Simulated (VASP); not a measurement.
# Hf3C2 (Pn-3m) in VASP: single point with PBE

Aim: the single point of Hf3C2 with PBE.

Everything below comes from runs of VASP 6.6.1. Logs are shortened: lines on timing, memory, paths and dates and some standing lists are left out, and cuts for length are marked.

## Step 1: The cell of the first run

The structure is cubic, space group Pn-3m (No. 224). Conventional cell: a = 5.505 Å, b = 5.505 Å, c = 5.505 Å, α = 90.00°, β = 90.00°, γ = 90.00°. Hf (site symmetry -42m) has 4 C at 2.38 Å and 4 Hf at 2.75 Å within 3.1 Å. C (site symmetry -3m) has 6 Hf at 2.38 Å within 3.1 Å.

The cell was generated, and may not be a known phase.

## Step 2: Single point, PBE

File INCAR:

```
SYSTEM = Hf3C2
  PREC = Accurate
  ENCUT = 600
  EDIFF = 1E-6
  ISMEAR = 0
  SIGMA = 0.2
  LREAL = .False.
  LASPH = .True.
  NELM = 120
  ALGO = Normal
  ISIF = 2
  LWAVE = .False.
  LCHARG = .False.
  GGA = PE
  NBANDS = 49
  GGA_COMPAT = .False.
```

File KPOINTS:

```
Automatic mesh
0
Gamma
  3 3 3
  0 0 0
```

File POSCAR:

```
Hf3C2
1.0
    5.5045494319      0.0000000000      0.0000000000
    0.0000000000      5.5045494319      0.0000000000
    0.0000000000      0.0000000000      5.5045494319
Hf C
6 4
Direct
    0.0000000000      0.5000000000      0.5000000000
    0.0000000000      0.5000000000      0.0000000000
    0.5000000000      0.0000000000      0.5000000000
    0.0000000000      0.0000000000      0.5000000000
    0.5000000000      0.0000000000      0.0000000000
    0.5000000000      0.5000000000      0.0000000000
    0.2500000000      0.2500000000      0.2500000000
    0.2500000000      0.7500000000      0.7500000000
    0.7500000000      0.7500000000      0.2500000000
    0.7500000000      0.2500000000      0.7500000000
```

Potentials or basis: VASP PAW PBE potentials, release 64 (Hf_pv, C).

The run is started by

```console
> cat potpaw_PBE.64/Hf_pv/POTCAR potpaw_PBE.64/C/POTCAR > POTCAR
> mpirun -np 1 vasp_std > vasp.out
```

OUTCAR:

```text
SYSTEM = Hf3C2
   PREC = Accurate
   ENCUT = 600
   EDIFF = 1E-6
   ISMEAR = 0
   LREAL = .False.
   LASPH = .True.
   NELM = 120
   ISIF = 2
   GGA = PE

 ion  position               nearest neighbor table
   1  0.000  0.500  0.500-   7 2.38   8 2.38   9 2.38  10 2.38   2 2.75   4 2.75   2 2.75   4 2.75

   2  0.000  0.500  0.000-   7 2.38   8 2.38   9 2.38  10 2.38   1 2.75   6 2.75   1 2.75   6 2.75

   3  0.500  0.000  0.500-   7 2.38   8 2.38   9 2.38  10 2.38   4 2.75   5 2.75   5 2.75   4 2.75

   4  0.000  0.000  0.500-   7 2.38   8 2.38   9 2.38  10 2.38   1 2.75   3 2.75   1 2.75   3 2.75

   5  0.500  0.000  0.000-   7 2.38   8 2.38   9 2.38  10 2.38   3 2.75   6 2.75   3 2.75   6 2.75

   6  0.500  0.500  0.000-   7 2.38   8 2.38   9 2.38  10 2.38   2 2.75   5 2.75   5 2.75   2 2.75

   7  0.250  0.250  0.250-   1 2.38   2 2.38   3 2.38   4 2.38   5 2.38   6 2.38
   8  0.250  0.750  0.750-   1 2.38   2 2.38   3 2.38   4 2.38   5 2.38   6 2.38
   9  0.750  0.750  0.250-   1 2.38   2 2.38   3 2.38   4 2.38   5 2.38   6 2.38
  10  0.750  0.250  0.750-   1 2.38   2 2.38   3 2.38   4 2.38   5 2.38   6 2.38

  LATTYP: Found a simple cubic cell.
 ALAT       =     5.5045494319

  Lattice vectors:

 A1 = (   5.5045494319,   0.0000000000,   0.0000000000)
 A2 = (   0.0000000000,   5.5045494319,   0.0000000000)
 A3 = (   0.0000000000,   0.0000000000,   5.5045494319)

Analysis of symmetry for initial positions (statically):
=====================================================================
 Subroutine PRICEL returns:
 Original cell was already a primitive cell.

 Routine SETGRP: Setting up the symmetry group for a
 simple cubic supercell.

 Subroutine GETGRP returns: Found 48 space group operations
 (whereof 24 operations were pure point group operations)
 out of a pool of 48 trial point group operations.

The static configuration has the point symmetry T_d .
 The point group associated with its full space group is O_h .

Analysis of symmetry for dynamics (positions and initial velocities):
=====================================================================
 Subroutine PRICEL returns:
 Original cell was already a primitive cell.

 Routine SETGRP: Setting up the symmetry group for a
 simple cubic supercell.

 Subroutine GETGRP returns: Found 48 space group operations
 (whereof 24 operations were pure point group operations)
 out of a pool of 48 trial point group operations.

The dynamic configuration has the point symmetry T_d .
 The point group associated with its full space group is O_h .

 Subroutine INISYM returns: Found 48 space group operations
 (whereof 24 operations are pure point group operations),
 and found     1 'primitive' translations

----------------------------------------------------------------------------------------

                                     Primitive cell

  volume of cell :     166.7882

  direct lattice vectors                    reciprocal lattice vectors
     5.504549432  0.000000000  0.000000000     0.181667912  0.000000000  0.000000000
     0.000000000  5.504549432  0.000000000     0.000000000  0.181667912  0.000000000
     0.000000000  0.000000000  5.504549432     0.000000000  0.000000000  0.181667912

  length of vectors
     5.504549432  5.504549432  5.504549432     0.181667912  0.181667912  0.181667912

  position of ions in fractional coordinates (direct lattice)
     0.000000000  0.500000000  0.500000000
     0.000000000  0.500000000  0.000000000
     0.500000000  0.000000000  0.500000000
     0.000000000  0.000000000  0.500000000
     0.500000000  0.000000000  0.000000000
     0.500000000  0.500000000  0.000000000
     0.250000000  0.250000000  0.250000000
     0.250000000  0.750000000  0.750000000
     0.750000000  0.750000000  0.250000000
     0.750000000  0.250000000  0.750000000

  ion indices of the primitive-cell ions
   primitive index   ion index
                 1           1
                 2           2
                 3           3
                 4           4
                 5           5
                 6           6
                 7           7
                 8           8
                 9           9
                10          10

----------------------------------------------------------------------------------------

 KPOINTS: Automatic mesh

Automatic generation of k-mesh.
 Grid dimensions read from file:
 generate k-points for:    3    3    3

 Generating k-lattice:

  Cartesian coordinates                     Fractional coordinates (reciprocal lattice)
     0.060555971  0.000000000  0.000000000     0.333333333  0.000000000  0.000000000
     0.000000000  0.060555971  0.000000000     0.000000000  0.333333333  0.000000000
     0.000000000  0.000000000  0.060555971     0.000000000  0.000000000  0.333333333

  Length of vectors
     0.060555971  0.060555971  0.060555971

  Shift w.r.t. Gamma in fractional coordinates (k-lattice)
     0.000000000  0.000000000  0.000000000

 Subroutine IBZKPT returns following result:
 ===========================================

 Found      4 irreducible k-points:

 Following reciprocal coordinates:
            Coordinates               Weight
  0.000000  0.000000  0.000000      1.000000
  0.333333  0.000000  0.000000      6.000000
  0.333333  0.333333  0.000000     12.000000
  0.333333  0.333333  0.333333      8.000000
   k-points           NKPTS =      4   k-points in BZ     NKDIM =      4   number of bands    NBANDS=     49
   number of dos      NEDOS =    301   number of ions     NIONS =     10
   total plane-waves  NPLWV = 110592
   dimension x,y,z NGX =    48 NGY =   48 NGZ =   48
   dimension x,y,z NGXF=    96 NGYF=   96 NGZF=   96
   ions per type =               6   4
   NGX,Y,Z   is equivalent  to a cutoff of  14.50, 14.50, 14.50 a.u.
   NGXF,Y,Z  is equivalent  to a cutoff of  28.99, 28.99, 28.99 a.u.
 SYSTEM =  Hf3C2
   PREC   = accura    normal or accurate (medium, high low for compatibility)
   ISTART =      0    job   : 0-new  1-cont  2-samecut
   ICHARG =      2    charge: 1-file 2-atom 10-const
   ISPIN  =      1    spin polarized calculation?
   LNONCOLLINEAR =      F non collinear calculations
   LSORBIT =      F    spin-orbit coupling
   LASPH  =      T    aspherical Exc in radial PAW
   ENCUT  =  600.0 eV  44.10 Ry    6.64 a.u.  10.99 10.99 10.99*2*pi/ulx,y,z
   NELM   =    120;   NELMIN=  2; NELMDL= -5     # of ELM steps
   EDIFF  = 0.1E-05   stopping-criterion for ELM
   LREAL  =      F    real-space projection
   EDIFFG = 0.1E-04   stopping-criterion for IOM
   NSW    =      0    number of steps for IOM
   IBRION =     -1    ionic relax: 0-MD 1-quasi-New 2-CG
   NFREE  =      0    steps in history (QN), initial steepest desc. (CG)
   ISIF   =      2    stress and relaxation
   ISYM   =      2    0-nonsym 1-usesym 2-fastsym
   POTIM  = 0.5000    time-step for ionic-motion
   TEBEG  =    0.0;   TEEND  =   0.0 temperature during run
   PSTRESS=    0.0 pullay stress
   NELECT =      76.0000    total number of electrons
   NUPDOWN=      -1.0000    fix difference up-down
   EMIN   =  10.00;   EMAX   =-10.00  energy-range for DOS
   EFERMI =   0.00;   METHOD = LEGACY
   ISMEAR =     0;   SIGMA  =   0.20  broadening in eV -4-tet -1-fermi 0-gaus
   EFERMI_NEDOS =   21; number of points for ismear=-14 and -15
   IALGO  =     38    algorithm
   IMIX   =      4    mixing-type and parameters
     AMIX     =   0.40;   BMIX     =  1.00
     AMIX_MAG =   1.60;   BMIX_MAG =  1.00
  volume/ion in A,a.u.               =      16.68       112.55
  Fermi-wavevector in a.u.,A,eV,Ry     =   1.259769  2.380618 21.592690  1.587018
  Thomas-Fermi vector in A             =   2.393312
   LORBIT       =      0    0 simple, 1 ext, 2 COOP (PROOUT), +10 PAW based schemes
   GGA     = PE    functional components
   LHFCALC =     F    Hartree Fock is set to
   AEXX    =    0.0000 exact exchange contribution
   IVDW    =     0    specifies the selected vdW correction
   LEPSILON=     F    determine dielectric tensor
   LRPA    =     F    only Hartree local field effects (RPA)
 non-spin polarized calculation
 Gauss-broadening in eV      SIGMA  =   0.20
  energy-cutoff  :      600.00
  volume of cell :      166.79
 maximum number of plane-waves:      5593
 NGX is ok and might be reduce to    48

 number of electron      76.0000007 magnetization

 Free energy of the ion-electron system (eV)
  ---------------------------------------------------
  ext. energy  EPLUGINS =         0.00000000
  ---------------------------------------------------
  free energy    TOTEN  =       -94.21392626 eV

  energy without entropy =      -93.99184633  energy(sigma->0) =      -94.10288630

 E-fermi :   4.5283     XC(G=0): -11.0832

 val. band max:        4.4878753985   @ k =   0.3333   0.3333   0.0000
 cond. band min:       4.5566649839   @ k =   0.3333   0.3333   0.0000
 fundamental gap:      0.0687895854
 Fermi energy:         4.5283480325

 k-point     1 :       0.0000    0.0000    0.0000
  band No.  band energies     occupation
      1     -26.6031      2.00000
      2     -26.6031      2.00000
      3     -26.6031      2.00000
      4     -26.5461      2.00000
      5     -26.5460      2.00000
      6     -26.5460      2.00000
[... 41 lines left out ...]
     48       8.5106      0.00000
     49       8.5508      0.00000

 k-point     2 :       0.3333    0.0000    0.0000
  band No.  band energies     occupation
      1     -26.5854      2.00000
      2     -26.5854      2.00000
      3     -26.5509      2.00000
      4     -26.5509      2.00000
      5     -26.2747      2.00000
      6     -26.2035      2.00000
[... 41 lines left out ...]
     48       8.2120      0.00000
     49       8.5303      0.00000

 k-point     3 :       0.3333    0.3333    0.0000
  band No.  band energies     occupation
      1     -26.5690      2.00000
      2     -26.5543      2.00000
      3     -26.2612      2.00000
      4     -26.2372      2.00000
      5     -26.2251      2.00000
      6     -26.1992      2.00000
[... 41 lines left out ...]
     48       8.2457      0.00000
     49       8.5024      0.00000

 k-point     4 :       0.3333    0.3333    0.3333
  band No.  band energies     occupation
      1     -26.2521      2.00000
      2     -26.2333      2.00000
      3     -26.2333      2.00000
      4     -26.2087      2.00000
      5     -26.2087      2.00000
      6     -26.1873      2.00000
[... 41 lines left out ...]
     48       7.6837      0.00000
     49       7.6837      0.00000

------------------------ aborting loop because EDIFF is reached ----------------------------------------

  FORCE on cell =-STRESS in cart. coord.  units (eV):
  Direction    XX          YY          ZZ          XY          YZ          ZX
  --------------------------------------------------------------------------------------
  -------------------------------------------------------------------------------------
  Total       -0.9476325     -0.9476325     -0.9476325     -0.0000000      0.0000000      0.0000000
  in kB       -9.1030141     -9.1030141     -9.1030141     -0.0000000      0.0000000      0.0000000
  external PRESSURE =      -9.1030141 kB  Pullay stress =       0.0000000 kB

 VOLUME and BASIS-vectors are now :
 -----------------------------------------------------------------------------
  energy-cutoff  :      600.00
  volume of cell :      166.79
      direct lattice vectors                 reciprocal lattice vectors
     5.504549432  0.000000000  0.000000000     0.181667912  0.000000000  0.000000000
     0.000000000  5.504549432  0.000000000     0.000000000  0.181667912  0.000000000
     0.000000000  0.000000000  5.504549432     0.000000000  0.000000000  0.181667912

 POSITION                                       TOTAL-FORCE (eV/Angst)
 -----------------------------------------------------------------------------------
      0.00000      2.75227      2.75227        -0.000000      0.000000      0.000000
      0.00000      2.75227      0.00000        -0.000000     -0.000000     -0.000000
      2.75227      0.00000      2.75227         0.000000      0.000000      0.000000
      0.00000      0.00000      2.75227         0.000000     -0.000000      0.000000
      2.75227      0.00000      0.00000         0.000000     -0.000000     -0.000000
      2.75227      2.75227      0.00000        -0.000000      0.000000     -0.000000
      1.37614      1.37614      1.37614        -0.000000      0.000000     -0.000000
      1.37614      4.12841      4.12841        -0.000000     -0.000000     -0.000000
      4.12841      4.12841      1.37614         0.000000      0.000000     -0.000000
      4.12841      1.37614      4.12841        -0.000000     -0.000000      0.000000
 -----------------------------------------------------------------------------------
    total drift:                                0.000000      0.000000      0.000000

  FREE ENERGIE OF THE ION-ELECTRON SYSTEM (eV)
  ---------------------------------------------------
  free  energy   TOTEN  =       -94.2139262605 eV

  energy  without entropy=      -93.9918463297  energy(sigma->0) =      -94.10288630
```

Wall time 86 s (1 thread of Intel Xeon 8481C, shared host); peak memory 0.31 GiB.

Results:

```yaml
Free_energy: -94.2139 eV
Pressure: -0.9 GPa
Band_gap_on_the_k_mesh: zero (bands 38 and 39 overlap by 1.14 eV)
```

Caveat: the k points lie up to 0.38 Å⁻¹ apart, too coarse for converged energies and pressures of a metal; spin-orbit coupling is left out, which moves the levels of the heavy elements.

The gap in the log of VASP goes by the Fermi energy; the results here count the filled bands.